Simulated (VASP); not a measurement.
# DyBe in VASP: further runs

DyBe is run at these levels: PBE; tasks: relaxation of cell and atoms, single point.

Program: VASP 6.6.1. These are calculated values, not measurements. Logs are shortened: lines on timing, memory, paths and dates and some standing lists are left out, and cuts for length are marked.

## Step 1: The cell of the first run

It takes space group P4/mmm (No. 123, tetragonal). The conventional cell has a = 2.927 Å, b = 2.927 Å, c = 4.140 Å, α = 90.00°, β = 90.00°, γ = 90.00°. Within 3.9 Å of Dy (site symmetry 4/mmm) lie 8 Be at 2.93 Å and 4 Dy at 2.93 Å. Within 3.9 Å of Be (site symmetry 4/mmm) lie 8 Dy at 2.93 Å and 4 Be at 2.93 Å.

The cell was generated, and may not be a known phase.

## Step 2: Relaxation of cell and atoms, PBE

The input, INCAR:

```
SYSTEM = DyBe
ALGO = Normal ; EDIFF = 1E-7
EDIFFG = -0.08 ; ENCUT = 600
GGA = PE ; GGA_COMPAT = .False.
IBRION = 2 ; ISIF = 3
ISMEAR = 0 ; LASPH = .True.
LCHARG = .False. ; LMAXMIX = 6
LREAL = .False. ; LWAVE = .False.
NELM = 200 ; NELMIN = 4
NSW = 36 ; PREC = Accurate
SIGMA = 0.2
```

The input, KPOINTS:

```
k-points
0
Gamma
  7 7 5
  0 0 0
```

The input, POSCAR:

```
DyBe
1.0
    2.9274309100      0.0000000000      0.0000000000
    0.0000000000      2.9274309100      0.0000000000
    0.0000000000      0.0000000000      4.1397779700
Dy Be
1 1
Direct
    0.0000000000      0.0000000000      0.0000000000
    0.5000000000      0.5000000000      0.5000000000
```

Potentials or basis: VASP PAW PBE potentials, release 64 (Dy, Be).

Run with:

```bash
> cat potpaw_PBE.64/Dy/POTCAR potpaw_PBE.64/Be/POTCAR > POTCAR
> mpirun -np 1 vasp_std > vasp.out
```

OUTCAR:

```text
SYSTEM = DyBe
   EDIFF = 1E-7
   EDIFFG = -0.08
   ENCUT = 600
   GGA = PE
   IBRION = 2
   ISIF = 3
   ISMEAR = 0
   LASPH = .True.
   LREAL = .False.
   NELM = 200
   NELMIN = 4
   NSW = 36
   PREC = Accurate

 ion  position               nearest neighbor table
   1  0.000  0.000  0.000-   2 2.93   2 2.93   2 2.93   2 2.93   2 2.93   2 2.93   2 2.93   2 2.93

   2  0.500  0.500  0.500-   1 2.93   1 2.93   1 2.93   1 2.93   1 2.93   1 2.93   1 2.93   1 2.93

  LATTYP: Found a simple tetragonal cell.
 ALAT       =     2.9274309100
 C/A-ratio  =     1.4141334492

  Lattice vectors:

 A1 = (   2.9274309100,   0.0000000000,   0.0000000000)
 A2 = (   0.0000000000,   2.9274309100,   0.0000000000)
 A3 = (   0.0000000000,   0.0000000000,   4.1397779700)

Analysis of symmetry for initial positions (statically):
=====================================================================
 Subroutine PRICEL returns:
 Original cell was already a primitive cell.

 Routine SETGRP: Setting up the symmetry group for a
 simple tetragonal supercell.

 Subroutine GETGRP returns: Found 16 space group operations
 (whereof 16 operations were pure point group operations)
 out of a pool of 16 trial point group operations.

The static configuration has the point symmetry D_4h.

Analysis of symmetry for dynamics (positions and initial velocities):
=====================================================================
 Subroutine PRICEL returns:
 Original cell was already a primitive cell.

 Routine SETGRP: Setting up the symmetry group for a
 simple tetragonal supercell.

 Subroutine GETGRP returns: Found 16 space group operations
 (whereof 16 operations were pure point group operations)
 out of a pool of 16 trial point group operations.

The dynamic configuration has the point symmetry D_4h.

 Subroutine INISYM returns: Found 16 space group operations
 (whereof 16 operations are pure point group operations),
 and found     1 'primitive' translations

----------------------------------------------------------------------------------------

                                     Primitive cell

  volume of cell :      35.4773

  direct lattice vectors                    reciprocal lattice vectors
     2.927430910  0.000000000  0.000000000     0.341596448  0.000000000  0.000000000
     0.000000000  2.927430910  0.000000000     0.000000000  0.341596448  0.000000000
     0.000000000  0.000000000  4.139777970     0.000000000  0.000000000  0.241558849

  length of vectors
     2.927430910  2.927430910  4.139777970     0.341596448  0.341596448  0.241558849

  position of ions in fractional coordinates (direct lattice)
     0.000000000  0.000000000  0.000000000
     0.500000000  0.500000000  0.500000000

  ion indices of the primitive-cell ions
   primitive index   ion index
                 1           1
                 2           2

----------------------------------------------------------------------------------------

 KPOINTS: k-points

Automatic generation of k-mesh.
 Grid dimensions read from file:
 generate k-points for:    7    7    5

 Generating k-lattice:

  Cartesian coordinates                     Fractional coordinates (reciprocal lattice)
     0.048799493  0.000000000  0.000000000     0.142857143  0.000000000  0.000000000
     0.000000000  0.048799493  0.000000000     0.000000000  0.142857143  0.000000000
     0.000000000  0.000000000  0.048311770     0.000000000  0.000000000  0.200000000

  Length of vectors
     0.048799493  0.048799493  0.048311770

  Shift w.r.t. Gamma in fractional coordinates (k-lattice)
     0.000000000  0.000000000  0.000000000

 Subroutine IBZKPT returns following result:
 ===========================================

 Found     30 irreducible k-points:

 Following reciprocal coordinates:
            Coordinates               Weight
  0.000000  0.000000  0.000000      1.000000
  0.142857  0.000000  0.000000      4.000000
  0.285714  0.000000  0.000000      4.000000
  0.428571  0.000000  0.000000      4.000000
  0.142857  0.142857  0.000000      4.000000
  0.285714  0.142857  0.000000      8.000000
[... 16 lines left out ...]
  0.285714  0.000000  0.400000      8.000000
  0.428571  0.000000  0.400000      8.000000
 [... further k-points ...]
   k-points           NKPTS =     30   k-points in BZ     NKDIM =     30   number of bands    NBANDS=     15
   number of dos      NEDOS =    301   number of ions     NIONS =      2
   total plane-waves  NPLWV =  20736
   dimension x,y,z NGX =    24 NGY =   24 NGZ =   36
   dimension x,y,z NGXF=    48 NGYF=   48 NGZF=   72
   ions per type =               1   1
   NGX,Y,Z   is equivalent  to a cutoff of  13.63, 13.63, 14.46 a.u.
   NGXF,Y,Z  is equivalent  to a cutoff of  27.26, 27.26, 28.91 a.u.
 SYSTEM =  DyBe
   PREC   = accura    normal or accurate (medium, high low for compatibility)
   ISTART =      0    job   : 0-new  1-cont  2-samecut
   ICHARG =      2    charge: 1-file 2-atom 10-const
   ISPIN  =      1    spin polarized calculation?
   LNONCOLLINEAR =      F non collinear calculations
   LSORBIT =      F    spin-orbit coupling
   LASPH  =      T    aspherical Exc in radial PAW
   ENCUT  =  600.0 eV  44.10 Ry    6.64 a.u.   5.85  5.85  8.27*2*pi/ulx,y,z
   NELM   =    200;   NELMIN=  4; NELMDL= -5     # of ELM steps
   EDIFF  = 0.1E-06   stopping-criterion for ELM
   LREAL  =      F    real-space projection
   EDIFFG = -.8E-01   stopping-criterion for IOM
   NSW    =     36    number of steps for IOM
   IBRION =      2    ionic relax: 0-MD 1-quasi-New 2-CG
   NFREE  =      1    steps in history (QN), initial steepest desc. (CG)
   ISIF   =      3    stress and relaxation
   ISYM   =      2    0-nonsym 1-usesym 2-fastsym
   POTIM  = 0.5000    time-step for ionic-motion
   TEBEG  =    0.0;   TEEND  =   0.0 temperature during run
   PSTRESS=    0.0 pullay stress
   NELECT =      22.0000    total number of electrons
   NUPDOWN=      -1.0000    fix difference up-down
   EMIN   =  10.00;   EMAX   =-10.00  energy-range for DOS
   EFERMI =   0.00;   METHOD = LEGACY
   ISMEAR =     0;   SIGMA  =   0.20  broadening in eV -4-tet -1-fermi 0-gaus
   EFERMI_NEDOS =   21; number of points for ismear=-14 and -15
   IALGO  =     38    algorithm
   IMIX   =      4    mixing-type and parameters
     AMIX     =   0.40;   BMIX     =  1.00
     AMIX_MAG =   1.60;   BMIX_MAG =  1.00
  volume/ion in A,a.u.               =      17.74       119.71
  Fermi-wavevector in a.u.,A,eV,Ry     =   1.396043  2.638140 26.516902  1.948937
  Thomas-Fermi vector in A             =   2.519436
   LORBIT       =      0    0 simple, 1 ext, 2 COOP (PROOUT), +10 PAW based schemes
   GGA     = PE    functional components
   LHFCALC =     F    Hartree Fock is set to
   AEXX    =    0.0000 exact exchange contribution
   IVDW    =     0    specifies the selected vdW correction
   LEPSILON=     F    determine dielectric tensor
   LRPA    =     F    only Hartree local field effects (RPA)
 conjugate gradient relaxation of ions
 non-spin polarized calculation
 Gauss-broadening in eV      SIGMA  =   0.20
  energy-cutoff  :      600.00
  volume of cell :       35.48
 maximum number of plane-waves:      1200
 NGX is ok and might be reduce to    24

--------------------------------------- Ionic step        1  -------------------------------------------

 number of electron      22.0000001 magnetization

 Free energy of the ion-electron system (eV)
  ---------------------------------------------------
  ext. energy  EPLUGINS =         0.00000000
  ---------------------------------------------------
  free energy    TOTEN  =        -7.64982744 eV

  energy without entropy =       -7.21570142  energy(sigma->0) =       -7.43276443

------------------------ aborting loop because EDIFF is reached ----------------------------------------

  FORCE on cell =-STRESS in cart. coord.  units (eV):
  Direction    XX          YY          ZZ          XY          YZ          ZX
  --------------------------------------------------------------------------------------
  -------------------------------------------------------------------------------------
  Total        0.2211540      0.2211540     -0.7707011      0.0000000      0.0000000     -0.0000000
  in kB        9.9874594      9.9874594    -34.8053676      0.0000000      0.0000000     -0.0000000
  external PRESSURE =      -4.9434829 kB  Pullay stress =       0.0000000 kB
[... 273 lines left out ...]
  energy  without entropy=       -7.3450078573  energy(sigma->0) =       -7.59132157

--------------------------------------- Ionic step        9  -------------------------------------------

 number of electron      22.0000001 magnetization

 Free energy of the ion-electron system (eV)
  ---------------------------------------------------
  ext. energy  EPLUGINS =         0.00000000
  ---------------------------------------------------
  free energy    TOTEN  =        -7.83836043 eV

  energy without entropy =       -7.34640217  energy(sigma->0) =       -7.59238130

 E-fermi :   3.1526     XC(G=0): -10.4286

 val. band max:        3.1499776963   @ k =   0.4286   0.1429   0.2000
 cond. band min:       3.1532671581   @ k =   0.4286   0.2857   0.2000
 fundamental gap:      0.0032894618
 Fermi energy:         3.1525519342

 k-point     1 :       0.0000    0.0000    0.0000
  band No.  band energies     occupation
      1     -41.6992      2.00000
      2     -17.6668      2.00000
      3     -17.6668      2.00000
      4     -17.6115      2.00000
      5      -3.0397      2.00000
      6       2.9812      1.77445
      7       2.9812      1.77445
      8       3.0120      1.67954
      9       3.0581      1.49573
     10       3.0581      1.49573
     11       3.0700      1.44062
     12       3.0806      1.38926
     13       3.6162      0.00104
     14       3.6547      0.00038
     15       7.7173      0.00000
[... 397 lines left out ...]
 k-point    24 :       0.4286    0.0000    0.4000
  band No.  band energies     occupation
      1     -41.6201      2.00000
      2     -18.2419      2.00000
      3     -18.1704      2.00000
      4     -17.5373      2.00000
      5       0.0743      2.00000
      6       2.3331      2.00000
      7       2.7317      1.99708
      8       2.9345      1.87684
      9       2.9912      1.74606
     10       3.0320      1.60593
     11       3.1597      0.95974
     12       3.1856      0.81523
     13       3.2808      0.36451
     14       3.9579      0.00000
     15       5.1286      0.00000

 [... further k-points ...]

------------------------ aborting loop because EDIFF is reached ----------------------------------------

  FORCE on cell =-STRESS in cart. coord.  units (eV):
  Direction    XX          YY          ZZ          XY          YZ          ZX
  --------------------------------------------------------------------------------------
  -------------------------------------------------------------------------------------
  Total       -0.0236585     -0.0236585      0.1434519      0.0000000      0.0000000      0.0000000
  in kB       -0.9825419     -0.9825419      5.9575889      0.0000000      0.0000000      0.0000000
  external PRESSURE =       1.3308350 kB  Pullay stress =       0.0000000 kB
[... 17 lines left out ...]
  FREE ENERGIE OF THE ION-ELECTRON SYSTEM (eV)
  ---------------------------------------------------
  free  energy   TOTEN  =        -7.8383604316 eV

  energy  without entropy=       -7.3464021680  energy(sigma->0) =       -7.59238130

 reached required accuracy - stopping structural energy minimisation
```

Run time: 8.2 min. Hardware: 1 thread of Intel Xeon 8481C, shared host; peak memory 0.19 GiB.

What came out:

| Property | Result |
| --- | --- |
| Free energy | -7.8384 eV |
| Relaxed volume | 19.29 Å³/atom |
| Relaxed cell | a = 3.409 Å, b = 3.409 Å, c = 3.319 Å, α = 90.00°, β = 90.00°, γ = 90.00° |
| Space group after relaxing (to 0.1 Å) | Pm-3m (No. 221) |
| Energy gained by relaxing | 94.3 meV/atom |
| Ionic steps | 9 |
| Pressure after relaxing | 0.1 GPa |
| Band gap on the k mesh | zero (bands 11 and 12 overlap by 0.09 eV) |

Stress tensor (GPa, compression positive):
```
-0.10  0.00  0.00
 0.00 -0.10  0.00
 0.00  0.00  0.60
```

The path:
```tsv
step	energy change (eV)	largest force (eV/Å)	pressure (GPa)	volume (Å³)
1	0.0000	0.0000	-0.49	35.48
2	-0.0140	0.0000	0.96	35.19
3	-0.0298	0.0000	3.30	34.46
4	-0.0380	0.0000	3.20	34.66
5	-0.0638	0.0000	3.13	35.25
6	-0.1204	0.0000	2.45	36.36
7	-0.1883	0.0000	0.68	38.25
8	-0.1878	0.0000	0.90	38.64
9	-0.1885	0.0000	0.13	38.58
```

Final structure:
```
CELL_PARAMETERS angstrom
3.40945 0.00000 0.00000
0.00000 3.40945 0.00000
0.00000 0.00000 3.31877
ATOMIC_POSITIONS crystal
Dy 0.00000 0.00000 0.00000
Be 0.50000 0.50000 0.50000
```

Caveat: a cell axis changed by over 15 % at a fixed basis, so the end point is rough; spin-orbit coupling is left out, which moves the levels of the heavy elements; semilocal functionals describe open f shells poorly, which spoils levels, moments and volumes. Spin polarisation is off, so any magnetic state and its effect on volume and gap are missing.

## Step 3: Single point, PBE

This run uses another cell than the first one, of 24.16 Å³/atom.

The input, INCAR:

```
SYSTEM = DyBe
ALGO = Normal
EDIFF = 1E-6
ENCUT = 600
GGA = PE
GGA_COMPAT = .FALSE.
ISIF = 2
ISMEAR = 0
LASPH = .TRUE.
LCHARG = .TRUE.
LELF = .TRUE.
LMAXMIX = 6
LREAL = .FALSE.
LVHAR = .TRUE.
LWAVE = .FALSE.
NBANDS = 18
NELM = 200
PREC = Accurate
SIGMA = 0.2
```

The input, KPOINTS:

```
k-points
0
G
  7 7 4
  0 0 0
```

The input, POSCAR:

```
DyBe
1.0
    2.9270355183      0.0000000000      0.0000000000
    0.0000000000      2.9270355183      0.0000000000
    0.0000000000      0.0000000000      5.6390676121
Dy Be
1 1
Direct
    0.0000000000      0.0000000000      0.2580245220
    0.0000000000      0.0000000000      0.7580742680
```

Potentials or basis: VASP PAW PBE potentials, release 64 (Dy, Be).

Run with:

```bash
> cat potpaw_PBE.64/Dy/POTCAR potpaw_PBE.64/Be/POTCAR > POTCAR
> mpirun -np 1 vasp_std > vasp.out
```

OUTCAR:

```text
SYSTEM = DyBe
   EDIFF = 1E-6
   ENCUT = 600
   GGA = PE
   ISIF = 2
   ISMEAR = 0
   LASPH = .TRUE.
   LREAL = .FALSE.
   NELM = 200
   PREC = Accurate

 ion  position               nearest neighbor table
   1  0.000  0.000  0.258-   2 2.82   2 2.82
   2  0.000  0.000  0.758-   1 2.82   1 2.82

  LATTYP: Found a simple tetragonal cell.
 ALAT       =     2.9270355183
 C/A-ratio  =     1.9265456729

  Lattice vectors:

 A1 = (   2.9270355183,   0.0000000000,   0.0000000000)
 A2 = (   0.0000000000,   2.9270355183,   0.0000000000)
 A3 = (   0.0000000000,   0.0000000000,   5.6390676121)

[... 189 lines left out ...]
      6       0.2523      2.00000
[... 481 lines left out ...]
      5      -0.4348      2.00000
      6       1.3043      2.00000
[... 10 lines left out ...]
     17       5.1394      0.00000
     18       7.1496      0.00000

 [... further k-points ...]
[... 5 lines left out ...]
  --------------------------------------------------------------------------------------
  -------------------------------------------------------------------------------------
  Total       -1.5836851     -1.5836851      0.0691051      0.0000000      0.0000000      0.0000000
  in kB      -52.5189608    -52.5189608      2.2916980      0.0000000      0.0000000      0.0000000
  external PRESSURE =     -34.2487412 kB  Pullay stress =       0.0000000 kB

 VOLUME and BASIS-vectors are now :
 -----------------------------------------------------------------------------
  energy-cutoff  :      600.00
  volume of cell :       48.31
      direct lattice vectors                 reciprocal lattice vectors
     2.927035518  0.000000000  0.000000000     0.341642592  0.000000000  0.000000000
     0.000000000  2.927035518  0.000000000     0.000000000  0.341642592  0.000000000
     0.000000000  0.000000000  5.639067612     0.000000000  0.000000000  0.177334281

 POSITION                                       TOTAL-FORCE (eV/Angst)
 -----------------------------------------------------------------------------------
      0.00000      0.00000      1.45502         0.000000      0.000000      0.001344
      0.00000      0.00000      4.27483        -0.000000      0.000000     -0.001344
 -----------------------------------------------------------------------------------
    total drift:                                0.000000      0.000000      0.000890

  FREE ENERGIE OF THE ION-ELECTRON SYSTEM (eV)
  ---------------------------------------------------
  free  energy   TOTEN  =        -5.5997278029 eV

  energy  without entropy=       -5.1230984103  energy(sigma->0) =       -5.36141311
```

OSZICAR:

```text
N       E                     dE             d eps       ncg     rms          rms(c)
DAV:   1     0.120268278386E+03    0.12027E+03   -0.88770E+03  1384   0.680E+03
DAV:   2     0.140351319442E+02   -0.10623E+03   -0.10131E+03  1396   0.366E+02
DAV:   3    -0.300558523461E+01   -0.17041E+02   -0.16560E+02  1706   0.114E+02
[... 11 lines left out ...]
DAV:  15    -0.559972588079E+01    0.79694E-03   -0.19267E-03  1864   0.943E-01    0.612E-02
DAV:  16    -0.559975446699E+01   -0.28586E-04   -0.10454E-04  2028   0.168E-01    0.117E-01
DAV:  17    -0.559973612801E+01    0.18339E-04   -0.24627E-05  1856   0.105E-01    0.673E-02
DAV:  18    -0.559972871331E+01    0.74147E-05   -0.48125E-05  1862   0.150E-01    0.261E-02
DAV:  19    -0.559972780294E+01    0.91037E-06   -0.19406E-06  1088   0.239E-02
   1 F= -.55997278E+01 E0= -.53614131E+01  d E =-.476629E+00
```

Run time: 37 s. Hardware: 1 thread of Intel Xeon 8481C, shared host; peak memory 0.2 GiB.

Results:

* Free energy: -5.5997 eV
* Pressure: -3.4 GPa
* Band gap on the k mesh: zero (bands 11 and 12 overlap by 0.11 eV)

Caveat: the stress differs along the axes, from -5 to 0 GPa; spin-orbit coupling is left out, which moves the levels of the heavy elements; semilocal functionals describe open f shells poorly, which spoils levels, moments and volumes.
